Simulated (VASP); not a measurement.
# Fe2Co3 (P6_3/mmc) in VASP: notebook, part 2 of 3

VASP 6.6.1. Earlier steps stand in the parts before.

## Step 3: Single point, PBE, collinear spin, ferrimagnetic start

Contents of INCAR:

```
PREC = Accurate
ENCUT = 520
EDIFF = 1E-6
ISMEAR = 0
SIGMA = 0.1
LREAL = F
LASPH = T
NELM = 150
ALGO = Normal
ISIF = 2
LWAVE = F
LCHARG = F
ISPIN = 2
MAGMOM = -4 -4 4 4 3 3 -3 3 -3 3
LORBIT = 11
LMAXMIX = 4
GGA = PE
NBANDS = 58
```

Contents of KPOINTS:

```
regular mesh
0
Gamma
  6 6 1
```

Contents of POSCAR:

```
Fe2Co3
1.0
    2.4805433451      0.0000000029      0.0000000000
   -1.2402716750      2.1482135507      0.0000000000
    0.0000000000      0.0000000000     20.2774431887
Fe Co
4 6
Direct
    0.3333333333      0.6666666667      0.0489241176
    0.3333333333      0.6666666667      0.4510758458
    0.6666666667      0.3333333333      0.9510769725
    0.6666666667      0.3333333333      0.5489240261
    0.3333333333      0.6666666667      0.6499700319
    0.3333333333      0.6666666667      0.8500304997
    0.3333333333      0.6666666667      0.2499997222
    0.6666666667      0.3333333333      0.7500001495
    0.6666666667      0.3333333333      0.1499689547
    0.6666666667      0.3333333333      0.3500296801
```

Potentials or basis: VASP PAW PBE potentials, release 64 (Fe, Co).

The run is started by

```
$ cat potpaw_PBE.64/Fe/POTCAR potpaw_PBE.64/Co/POTCAR > POTCAR
$ mpirun -np 1 vasp_std > vasp.out
```

OUTCAR:

```text
PREC = Accurate
   ENCUT = 520
   EDIFF = 1E-6
   ISMEAR = 0
   LREAL = F
   LASPH = T
   NELM = 150
   ISIF = 2
   ISPIN = 2
   LORBIT = 11
   GGA = PE

 ion  position               nearest neighbor table
   1  0.333  0.667  0.049-   3 2.45   3 2.45   3 2.45   9 2.50   9 2.50   9 2.50
   2  0.333  0.667  0.451-   4 2.45   4 2.45   4 2.45  10 2.50  10 2.50  10 2.50
   3  0.667  0.333  0.951-   1 2.45   1 2.45   1 2.45   6 2.50   6 2.50   6 2.50
   4  0.667  0.333  0.549-   2 2.45   2 2.45   2 2.45   5 2.50   5 2.50   5 2.50
   5  0.333  0.667  0.650-   8 2.48   8 2.48   8 2.48   4 2.50   4 2.50   4 2.50
   6  0.333  0.667  0.850-   8 2.48   8 2.48   8 2.48   3 2.50   3 2.50   3 2.50
   7  0.333  0.667  0.250-  10 2.48  10 2.48  10 2.48   9 2.48   9 2.48   9 2.48
   8  0.667  0.333  0.750-   5 2.48   5 2.48   5 2.48   6 2.48   6 2.48   6 2.48
   9  0.667  0.333  0.150-   7 2.48   7 2.48   7 2.48   1 2.50   1 2.50   1 2.50
  10  0.667  0.333  0.350-   7 2.48   7 2.48   7 2.48   2 2.50   2 2.50   2 2.50

  LATTYP: Found a hexagonal cell.
 ALAT       =     2.4805433451
 C/A-ratio  =     8.1745974037

  Lattice vectors:

 A1 = (   2.4805433451,   0.0000000029,   0.0000000000)
 A2 = (  -1.2402716750,   2.1482135507,   0.0000000000)
 A3 = (   0.0000000000,   0.0000000000,  20.2774431887)

[... 1031 lines left out ...]
    -1.240271675  2.148213551  0.000000000    -0.000000001  0.465503068  0.000000000
     0.000000000  0.000000000 20.277443189     0.000000000  0.000000000  0.049315882

 POSITION                                       TOTAL-FORCE (eV/Angst)
 -----------------------------------------------------------------------------------
     -0.00000      1.43214      0.99206        -0.000000     -0.000000      0.041786
     -0.00000      1.43214      9.14666        -0.000000     -0.000000     -0.041420
      1.24027      0.71607     19.28541        -0.000000     -0.000000     -0.042013
      1.24027      0.71607     11.13078         0.000000     -0.000000      0.041037
     -0.00000      1.43214     13.17973         0.000000      0.000000      0.011096
     -0.00000      1.43214     17.23645         0.000000     -0.000000     -0.010791
     -0.00000      1.43214      5.06936         0.000000     -0.000000     -0.000178
      1.24027      0.71607     15.20809        -0.000000      0.000000      0.000220
      1.24027      0.71607      3.04099        -0.000000     -0.000000      0.010546
      1.24027      0.71607      7.09771         0.000000      0.000000     -0.010284
 -----------------------------------------------------------------------------------
    total drift:                                0.000000     -0.000000     -0.000030

  FREE ENERGIE OF THE ION-ELECTRON SYSTEM (eV)
  ---------------------------------------------------
  free  energy   TOTEN  =       -74.8446522441 eV

  energy  without entropy=      -74.8127956573  energy(sigma->0) =      -74.82872395

 total charge

# of ion       s       p       d       tot
------------------------------------------
    1        0.514   0.575   6.277   7.366
    2        0.514   0.575   6.277   7.366
    3        0.514   0.575   6.277   7.366
    4        0.514   0.575   6.277   7.366
    5        0.493   0.527   7.274   8.294
    6        0.493   0.527   7.274   8.294
    7        0.488   0.527   7.257   8.273
    8        0.488   0.527   7.257   8.273
    9        0.493   0.527   7.274   8.294
   10        0.493   0.527   7.273   8.294
--------------------------------------------------
tot          5.005   5.466  68.717  79.187

 magnetization (x)

# of ion       s       p       d       tot
------------------------------------------
    1       -0.002   0.014  -1.658  -1.646
    2       -0.002   0.014  -1.657  -1.645
    3        0.002  -0.014   1.658   1.646
    4        0.002  -0.014   1.658   1.646
    5       -0.012  -0.052   1.574   1.511
    6       -0.012  -0.052   1.574   1.510
    7        0.017   0.055  -1.717  -1.645
    8       -0.017  -0.055   1.717   1.645
    9        0.012   0.052  -1.574  -1.511
   10        0.012   0.052  -1.575  -1.511
--------------------------------------------------
tot         -0.000  -0.000   0.000   0.000
```

OSZICAR:

```text
N       E                     dE             d eps       ncg     rms          rms(c)
DAV:   1     0.721208779513E+03    0.72121E+03   -0.36345E+04  1624   0.201E+03
DAV:   2    -0.622307137952E+01   -0.72743E+03   -0.69738E+03  1624   0.414E+02
DAV:   3    -0.784348589582E+02   -0.72212E+02   -0.62482E+02  1672   0.173E+02
[... 40 lines left out ...]
DAV:  44    -0.748446605212E+02   -0.42210E-04   -0.51802E-05  2248   0.887E-02    0.810E-02
DAV:  45    -0.748446791182E+02   -0.18597E-04   -0.30112E-05  2610   0.804E-02    0.738E-02
DAV:  46    -0.748446651875E+02    0.13931E-04   -0.21979E-05  2606   0.703E-02    0.517E-02
DAV:  47    -0.748446564373E+02    0.87501E-05   -0.17675E-05  2318   0.462E-02    0.282E-02
DAV:  48    -0.748446525984E+02    0.38390E-05   -0.11045E-05  2032   0.387E-02    0.989E-03
DAV:  49    -0.748446522441E+02    0.35431E-06   -0.46138E-06  1546   0.213E-02
   1 F= -.74844652E+02 E0= -.74828724E+02  d E =-.318566E-01  mag=    -0.0007
```

Run time: 4 min. Hardware: 1 thread of Intel Xeon 6975P-C (Granite Rapids), shared host; peak memory 0.3 GiB.

Results:

```
Free energy                                           : -74.8447 eV
Pressure                                              : -0.3 GPa
Largest force                                         : 0.042 eV/Å
Band gap on the k mesh                                : zero (filled and empty bands overlap)
Net moment                                            : 0.00 μB per cell
Site moments                                          : Fe -1.65, +1.65 (each value once); Co +1.51, -1.65, +1.65, -1.51 (each value once) μB
Valence electrons inside the program's atomic spheres : Fe 7.37; Co 8.29, 8.27 (each value once)
```

Forces on the atoms (eV/Å):
```
Fe   0.000  0.000  0.042
Fe   0.000  0.000 -0.041
Fe   0.000  0.000 -0.042
Fe   0.000  0.000  0.041
Co   0.000  0.000  0.011
Co   0.000  0.000 -0.011
Co   0.000  0.000  0.000
Co   0.000  0.000  0.000
Co   0.000  0.000  0.011
Co   0.000  0.000 -0.010
```

Stress tensor (GPa, compression positive):
```
-0.26  0.00  0.00
 0.00 -0.26  0.00
 0.00  0.00 -0.37
```

Levels at points of the mesh, in eV from the Fermi level:
Spin up:
```
           k point  band 40  band 41  band 42  band 43  band 44  band 45  band 46  band 47  band 48  band 49
(0.00, 0.00, 0.00)    -0.96    -0.96    -0.85    -0.85    -0.75    -0.75    -0.41    -0.41    -0.36    -0.36
(0.50, 0.00, 0.00)     0.13     0.41     0.49     0.62     1.02     1.23     1.25     1.25     1.27     1.29
```
Spin down:
```
           k point  band 40  band 41  band 42  band 43  band 44  band 45  band 46  band 47  band 48  band 49
(0.00, 0.00, 0.00)    -0.96    -0.96    -0.85    -0.85    -0.75    -0.75    -0.41    -0.41    -0.36    -0.36
(0.50, 0.00, 0.00)     0.13     0.41     0.49     0.62     1.02     1.23     1.25     1.25     1.27     1.29
```

Caveat: the k points lie up to 0.49 Å⁻¹ apart, too coarse for converged energies and pressures of a metal.

(Part 2 of 3 ends here.)
